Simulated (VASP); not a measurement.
# CsH (P6_3mc) in VASP: further runs, part 2 of 2

VASP 6.6.1. The steps go on from the part before.

## 3. Relaxation of cell and atoms, PBEsol, target pressure 5 GPa, at which the enthalpy is minimised

The input, INCAR:

```
PREC = Accurate ; ENCUT = 600
EDIFF = 1E-6 ; ISMEAR = 0
SIGMA = 0.02 ; LREAL = F
LASPH = T ; NELM = 60
ALGO = Normal ; ISIF = 3
LWAVE = F ; LCHARG = F
GGA = PS ; IBRION = 2
NSW = 50 ; EDIFFG = -0.03
PSTRESS = 50.0
```

The input, KPOINTS:

```
regular mesh
0
Gamma
  6 6 3
```

The input, POSCAR:

```
CsH
1.0
    4.6900000000      0.0000000000      0.0000000000
   -2.3450000000      4.0616591437      0.0000000000
    0.0000000000      0.0000000000      7.6587700000
Cs H
2 2
Direct
    0.3333333333      0.6666666667      0.0000000000
    0.6666666667      0.3333333333      0.5000000000
    0.3333333333      0.6666666667      0.3750000000
    0.6666666667      0.3333333333      0.8750000000
```

Potentials or basis: VASP PAW PBE potentials, release 64 (Cs_sv, H).

On the command line:

```sh
$ cat potpaw_PBE.64/Cs_sv/POTCAR potpaw_PBE.64/H/POTCAR > POTCAR
$ mpirun -np 1 vasp_std > vasp.out
```

OUTCAR:

```text
PREC = Accurate
   ENCUT = 600
   EDIFF = 1E-6
   ISMEAR = 0
   LREAL = F
   LASPH = T
   NELM = 60
   ISIF = 3
   GGA = PS
   IBRION = 2
   NSW = 50
   EDIFFG = -0.03
   PSTRESS = 50.0

 ion  position               nearest neighbor table
   1  0.333  0.667  0.000-
   2  0.667  0.333  0.500-
   3  0.333  0.667  0.375-
   4  0.667  0.333  0.875-

  LATTYP: Found a hexagonal cell.
 ALAT       =     4.6900000000
 C/A-ratio  =     1.6330000000

  Lattice vectors:

 A1 = (   4.6900000000,   0.0000000000,   0.0000000000)
 A2 = (  -2.3450000000,   4.0616591437,   0.0000000000)
 A3 = (   0.0000000000,   0.0000000000,   7.6587700000)

Analysis of symmetry for initial positions (statically):
=====================================================================
 Subroutine PRICEL returns:
 Original cell was already a primitive cell.

 Routine SETGRP: Setting up the symmetry group for a
 hexagonal supercell.

 Subroutine GETGRP returns: Found 12 space group operations
 (whereof  6 operations were pure point group operations)
 out of a pool of 24 trial point group operations.

The static configuration has the point symmetry C_3v.
 The point group associated with its full space group is C_6v.

Analysis of symmetry for dynamics (positions and initial velocities):
=====================================================================
 Subroutine PRICEL returns:
 Original cell was already a primitive cell.

[... 157 lines left out ...]
 fundamental gap:      3.0691038519
 Fermi energy:        -0.4631842374

 k-point     1 :       0.0000    0.0000    0.0000
  band No.  band energies     occupation
      1     -21.5505      2.00000
      2     -21.4987      2.00000
      3      -8.7699      2.00000
      4      -8.1981      2.00000
      5      -8.1981      2.00000
      6      -8.1228      2.00000
      7      -8.1228      2.00000
      8      -8.1163      2.00000
      9      -1.8424      2.00000
     10      -0.9787      2.00000
     11       3.3359      0.00000
     12       3.8963      0.00000
     13       4.5589      0.00000
     14       4.5590      0.00000
[... 334 lines left out ...]
  energy  without entropy=       -8.4046849564  energy(sigma->0) =       -8.40468496

  enthalpy is  TOTEN    =        -4.8627839518 eV   P V=        3.5419010046

[... ionic steps 4 to 32 ...]

--------------------------------------- Ionic step       33  -------------------------------------------

 number of electron      19.9999999 magnetization

------------------------ aborting loop because EDIFF is reached ----------------------------------------
[... 75 lines left out ...]
--------------------------------------- Ionic step       35  -------------------------------------------

 number of electron      19.9999999 magnetization

 Free energy of the ion-electron system (eV)
  ---------------------------------------------------
  ext. energy  EPLUGINS =         0.00000000
  ---------------------------------------------------
  free energy    TOTEN  =        -8.51964526 eV

  energy without entropy =       -8.51964526  energy(sigma->0) =       -8.51964526

 E-fermi :   1.1010     XC(G=0):  -8.0774

 val. band max:        0.9990567261   @ k =   0.3333   0.3333   0.3333
 cond. band min:       3.6235312507   @ k =   0.1667   0.1667   0.3333
 fundamental gap:      2.6244745246
 Fermi energy:         1.1009713481

 k-point     1 :       0.0000    0.0000    0.0000
  band No.  band energies     occupation
      1     -20.2673      2.00000
      2     -19.8442      2.00000
      3      -7.8619      2.00000
      4      -7.0008      2.00000
      5      -7.0008      2.00000
      6      -6.4491      2.00000
      7      -6.4491      2.00000
      8      -6.0462      2.00000
      9      -0.8240      2.00000
     10      -0.7997      2.00000
     11       5.3259      0.00000
     12       5.3259      0.00000
     13       5.4017      0.00000
     14       6.4504      0.00000
[... 254 lines left out ...]
  energy  without entropy=       -8.5196452592  energy(sigma->0) =       -8.51964526

  enthalpy is  TOTEN    =        -5.2730319867 eV   P V=        3.2466132726

 reached required accuracy - stopping structural energy minimisation
```

OSZICAR:

```text
N       E                     dE             d eps       ncg     rms          rms(c)
DAV:   1     0.141949190938E+03    0.14195E+03   -0.82928E+03   392   0.126E+03
DAV:   2     0.492605671448E+01   -0.13702E+03   -0.13426E+03   540   0.200E+02
DAV:   3    -0.104929223728E+02   -0.15419E+02   -0.15403E+02   524   0.784E+01
[... 302 lines left out ...]
DAV:   2    -0.851977316998E+01    0.59719E-04   -0.28233E-03   392   0.359E-01    0.500E-02
DAV:   3    -0.851965178472E+01    0.12139E-03   -0.34729E-04   482   0.111E-01    0.125E-02
DAV:   4    -0.851964669281E+01    0.50919E-05   -0.19388E-05   452   0.288E-02    0.659E-03
DAV:   5    -0.851964536575E+01    0.13271E-05   -0.11914E-06   346   0.673E-03    0.185E-03
DAV:   6    -0.851964525924E+01    0.10651E-06   -0.15739E-07   226   0.280E-03
  35 F= -.52730320E+01 E0= -.52730320E+01  d E =-.277014E-02
```

Run time: 10 min. Hardware: 1 thread of Intel Xeon Platinum 8488C (Sapphire Rapids), shared host; peak memory 0.32 GiB.

What came out:

```yaml
Free_energy: -8.5196 eV
Relaxed_volume: 26.01 Å³/atom
Relaxed_cell: a = 4.625 Å, b = 4.625 Å, c = 5.617 Å, α = 90.00°, β = 90.00°, γ = 120.00°
Space_group_after_relaxing_to_0.1_Å: P6_3/mmc (No. 194)
Energy_change_on_relaxing_the_run_minimises_the_enthalpy: +87.4 meV/atom
Ionic_steps: 35
Pressure_after_relaxing: 5.1 GPa
Largest_force_after_relaxing: 0.006 eV/Å
Band_gap_on_the_k_mesh: 2.62 eV (least direct gap 2.99 eV)
```

Forces in eV/Å, atoms in the order of the input:
```
Cs   0.000  0.000 -0.006
Cs   0.000  0.000 -0.006
H    0.000  0.000  0.006
H    0.000  0.000  0.006
```

Step by step:
```csv
step,energy change (eV),largest force (eV/Å),pressure (GPa),volume (Å³)
1,0.0000,0.0200,0.81,145.89
2,0.1891,0.0271,2.50,126.66
3,0.4645,0.0369,4.33,113.50
4,0.5805,0.0411,5.05,109.52
5,0.5600,0.0404,4.93,110.18
6,0.5593,0.0468,4.92,110.17
7,0.5569,0.0668,4.92,110.14
8,0.5515,0.1097,4.92,110.06
9,0.5386,0.2087,4.90,109.79
10,0.5117,0.4478,4.89,108.83
11,0.6519,0.9353,5.93,105.12
12,0.5349,0.7131,5.11,107.55
13,0.5727,0.8520,5.41,106.44
14,0.5726,0.8521,5.41,106.44
15,0.5725,0.8529,5.42,106.44
16,0.5722,0.8539,5.41,106.44
17,0.5718,0.8559,5.41,106.43
18,0.5712,0.8600,5.42,106.43
19,0.5715,0.8665,5.44,106.41
20,0.5698,0.8633,5.45,106.41
21,0.5648,0.8545,5.43,106.43
22,0.5549,0.8371,5.39,106.47
23,0.5358,0.8029,5.33,106.54
24,0.4995,0.7374,5.22,106.69
25,0.4352,0.6149,5.02,106.98
26,0.3362,0.3964,4.70,107.57
27,0.2421,0.0189,4.31,108.75
28,0.2441,0.0419,4.33,108.67
29,0.2553,0.0487,4.42,107.89
30,0.3071,0.0635,4.80,105.53
31,0.3287,0.0662,4.93,104.79
32,0.3311,0.0589,4.95,104.69
33,0.3386,0.0361,5.01,104.41
34,0.3561,0.0105,5.14,103.83
35,0.3496,0.0062,5.10,104.03
```

Final structure:
```
CELL_PARAMETERS angstrom
4.62465 0.00000 0.00000
-2.31232 4.00506 0.00000
0.00000 0.00000 5.61673
ATOMIC_POSITIONS crystal
Cs 0.33333 0.66667 0.93785
Cs 0.66667 0.33333 0.43785
H 0.33333 0.66667 0.43715
H 0.66667 0.33333 0.93715
```

Caveat: the cell is relaxed towards a set pressure, so the run minimises the enthalpy, not the energy; the volume moved by over 15 % at a fixed basis, so the end points are rough; the PAW data sets were made with another functional, which shifts forces and pressure a little; spin-orbit coupling is left out, which moves the levels of the heavy elements.

## 4. Relaxation of cell and atoms, PBEsol, target pressure 10 GPa, at which the enthalpy is minimised

The input, INCAR:

```
PREC = Accurate ; ENCUT = 600
EDIFF = 1E-6 ; ISMEAR = 0
SIGMA = 0.02 ; LREAL = False
LASPH = True ; NELM = 60
ALGO = Normal ; ISIF = 3
LWAVE = False ; LCHARG = False
GGA = PS ; IBRION = 2
NSW = 50 ; EDIFFG = -0.03
PSTRESS = 100.0
```

KPOINTS is that of step 3.

POSCAR is that of step 3.

On the command line:

```sh
$ cat potpaw_PBE.64/Cs_sv/POTCAR potpaw_PBE.64/H/POTCAR > POTCAR
$ mpirun -np 1 vasp_std > vasp.out
```

Run time: 12 min. Hardware: 1 thread of Intel Xeon Platinum 8488C (Sapphire Rapids), shared host; peak memory 0.35 GiB.

It converged, with:

```
Free energy                                                : -7.7855 eV
Relaxed volume                                             : 21.98 Å³/atom
Relaxed cell                                               : a = 4.351 Å, b = 4.351 Å, c = 5.364 Å, α = 90.00°, β = 90.00°, γ = 120.00°
Space group after relaxing (to 0.1 Å)                      : P6_3/mmc (No. 194)
Energy change on relaxing (the run minimises the enthalpy) : +270.9 meV/atom
Ionic steps                                                : 38
Pressure after relaxing                                    : 10.0 GPa
Largest force after relaxing                               : 0.006 eV/Å
Band gap on the k mesh                                     : 2.31 eV (least direct gap 2.65 eV)
```

Forces on the atoms (eV/Å):
```
Cs   0.000  0.000 -0.006
Cs   0.000  0.000 -0.006
H    0.000  0.000  0.006
H    0.000  0.000  0.006
```

Stress tensor (GPa, compression positive):
```
10.08  0.00  0.00
 0.00 10.08  0.00
 0.00  0.00  9.83
```

Step by step:
```
step  energy change (eV)  largest force (eV/Å)  pressure (GPa)  volume (Å³)
   1              0.0000                0.0200            0.81       145.89
   2              0.6991                0.0291            5.75       106.02
   3              1.2345                0.0353            8.89        94.12
   4              1.4382                0.0378           10.11        90.68
   5              1.3802                0.0370            9.76        91.62
   6              1.3795                0.0587            9.75        91.60
   7              1.3781                0.1260            9.74        91.55
   8              1.3784                0.2695            9.77        91.39
   9              1.3973                0.5923            9.93        90.91
  10              1.5837                1.3744           10.96        89.23
  11              1.4136                0.6757            9.98        90.82
  12              1.4135                0.6777            9.99        90.82
  13              1.4131                0.6834            9.99        90.82
  14              1.4123                0.6948            9.99        90.81
  15              1.4108                0.7183           10.03        90.78
  16              1.4083                0.7659           10.03        90.73
  17              1.4056                0.8641           10.05        90.60
  18              1.4144                1.0666           10.24        90.24
  19              1.5530                1.4549           11.22        89.06
  20              1.4386                1.1657           10.36        90.08
  21              1.4257                1.1796           10.37        90.06
  22              1.3979                1.2131           10.43        89.95
  23              1.4256                1.2083           10.97        89.50
  24              1.4007                1.2358           10.66        89.73
  25              1.3479                1.1395           10.54        89.82
  26              1.2133                0.8713           10.12        90.08
  27              1.0431                0.3894            9.63        90.60
  28              1.1066                0.6360            9.69        91.63
  29              1.0066                0.1627            9.50        90.86
  30              0.9917                0.1720            9.45        90.55
  31              1.0024                0.1775            9.48        89.52
  32              1.0158                0.1741            9.52        89.27
  33              1.0372                0.1565            9.66        88.87
  34              1.1054                0.1026           10.14        87.65
  35              1.2596                0.0117           11.20        85.26
  36              1.1519                0.0680           10.47        86.89
  37              1.1194                0.0380           10.24        87.37
  38              1.0838                0.0056           10.00        87.92
```

Final structure:
```
CELL_PARAMETERS angstrom
4.35054 0.00000 0.00000
-2.17527 3.76767 0.00000
0.00000 0.00000 5.36382
ATOMIC_POSITIONS crystal
Cs 0.33333 0.66667 0.93775
Cs 0.66667 0.33333 0.43775
H 0.33333 0.66667 0.43725
H 0.66667 0.33333 0.93725
```

Levels at points of the mesh, in eV from the valence-band top:
```
           k point  band 8  band 9  band 10  band 11  band 12  band 13
(0.00, 0.00, 0.00)   -6.85   -2.49    -2.03     4.12     4.12     4.24
(0.50, 0.00, 0.00)   -7.35   -1.49    -0.70     3.30     3.55     4.10
```

Caveat: the cell is relaxed towards a set pressure, so the run minimises the enthalpy, not the energy; the volume moved by over 15 % at a fixed basis, so the end points are rough; the PAW data sets were made with another functional, which shifts forces and pressure a little; spin-orbit coupling is left out, which moves the levels of the heavy elements.

## 5. Relaxation of cell and atoms, PBEsol, target pressure 20 GPa, at which the enthalpy is minimised

The input, INCAR:

```
SYSTEM = CsH
PREC = Accurate
ENCUT = 600
EDIFF = 1E-6
ISMEAR = 0
SIGMA = 0.02
LREAL = .False.
LASPH = .True.
NELM = 100
ALGO = Normal
ISIF = 3
LWAVE = .False.
LCHARG = .False.
GGA = PS
IBRION = 2
NSW = 50
EDIFFG = -0.03
PSTRESS = 200.0
```

The input, KPOINTS:

```
regular mesh
0
Gamma
  6 6 3
  0 0 0
```

POSCAR is that of step 4.

On the command line:

```sh
$ cat potpaw_PBE.64/Cs_sv/POTCAR potpaw_PBE.64/H/POTCAR > POTCAR
$ mpirun -np 1 vasp_std > vasp.out
```

Run time: 7.3 min. Hardware: 1 thread of Intel Xeon Platinum 8488C (Sapphire Rapids), shared host; peak memory 0.35 GiB.

The run converged. Its results:

* Free energy: -6.3057 eV
* Relaxed volume: 17.87 Å³/atom
* Relaxed cell: a = 4.041 Å, b = 4.041 Å, c = 5.055 Å, α = 90.00°, β = 90.00°, γ = 120.00°
* Space group after relaxing (to 0.1 Å): P6_3/mmc (No. 194)
* Energy change on relaxing (the run minimises the enthalpy): +640.9 meV/atom
* Ionic steps: 28
* Pressure after relaxing: 20.1 GPa
* Largest force after relaxing: 0.019 eV/Å
* Band gap on the k mesh: 1.49 eV (least direct gap 2.14 eV)

Forces in eV/Å, atoms in the order of the input:
```
Cs   0.000  0.000  0.019
Cs   0.000  0.000  0.019
H    0.000  0.000 -0.019
H    0.000  0.000 -0.019
```

The path:
```tsv
step	energy change (eV)	largest force (eV/Å)	pressure (GPa)	volume (Å³)
1	0.0000	0.0200	0.81	145.89
2	3.1895	0.0233	21.12	71.72
3	3.0382	0.0232	20.11	72.90
4	2.8979	0.0232	19.22	74.04
5	2.8982	0.0966	19.17	74.01
6	2.9035	0.2482	19.20	73.93
7	2.9295	0.2419	19.40	73.69
8	3.0085	0.2254	19.97	72.97
9	3.1711	0.2031	21.19	71.53
10	3.5131	0.2070	23.86	68.69
11	3.5189	0.2093	23.94	68.63
12	3.5359	0.2174	24.12	68.44
13	3.5691	0.2370	24.46	68.06
14	3.6328	0.2886	25.22	67.29
15	3.7527	0.4228	26.84	65.72
16	4.0793	0.5760	31.35	62.43
17	4.0786	0.5422	31.48	62.34
18	4.0989	0.4305	32.03	62.12
19	4.0345	0.4098	31.51	62.43
20	3.8471	0.3502	30.05	63.37
21	3.4958	0.2401	27.28	65.26
22	2.8790	0.0516	22.60	69.16
23	1.9279	0.2338	15.68	77.42
24	2.5347	0.0583	20.05	71.76
25	2.5598	0.0509	20.24	71.55
26	2.5596	0.0442	20.21	71.54
27	2.5617	0.0258	20.15	71.50
28	2.5635	0.0191	20.15	71.49
```

Final structure:
```xyz
4
Lattice="4.0410 0.0000 0.0000 -2.0205 3.4996 0.0000 0.0000 0.0000 5.0550" Properties=species:S:1:pos:R:3 pbc="T T T"
Cs    0.0000    2.3331    4.7357
Cs    2.0205    1.1665    2.2082
H     0.0000    2.3331    2.2149
H     2.0205    1.1665    4.7424
```

Levels at points of the mesh, in eV from the valence-band top:
```tsv
k point	band 8	band 9	band 10	band 11	band 12	band 13
(0.00, 0.00, 0.00)	-6.56	-3.55	-2.15	3.76	3.76	3.90
(0.50, 0.00, 0.00)	-7.33	-2.37	-0.71	2.84	3.69	4.12
```

Caveat: the cell is relaxed towards a set pressure, so the run minimises the enthalpy, not the energy; the volume moved by over 15 % at a fixed basis, so the end points are rough; the PAW data sets were made with another functional, which shifts forces and pressure a little; spin-orbit coupling is left out, which moves the levels of the heavy elements. A k mesh can miss the band edges.

## 6. The runs side by side

```tsv
cell	gap on the mesh (eV)	pressure (GPa)	largest force (eV/Å)
relaxed	2.99	0.0	-
relaxed to 5 GPa	2.62	5.1	0.01
relaxed to 10 GPa	2.31	10.0	0.01
relaxed to 20 GPa	1.49	20.1	0.02
```

Alike in all rows: task relaxation of cell and atoms; level PBEsol; potentials or basis VASP PAW PBE potentials, release 64 (Cs_sv, H); no spin polarisation; k mesh 6 × 6 × 3; cutoff (eV) 600; smearing gaussian 0.02 eV.

Caveats: the PAW data sets were made with another functional, which shifts forces and pressure a little; spin-orbit coupling is left out, which moves the levels of the heavy elements; the cell is relaxed towards a set pressure, so the run minimises the enthalpy, not the energy (at least some runs); the volume moved by over 15 % at a fixed basis, so the end points are rough (at least some runs); a cell axis changed by over 15 % at a fixed basis, so the end point is rough (at least some runs).

Total energies depend on the potentials used, so only differences within one code and one set of settings carry meaning.
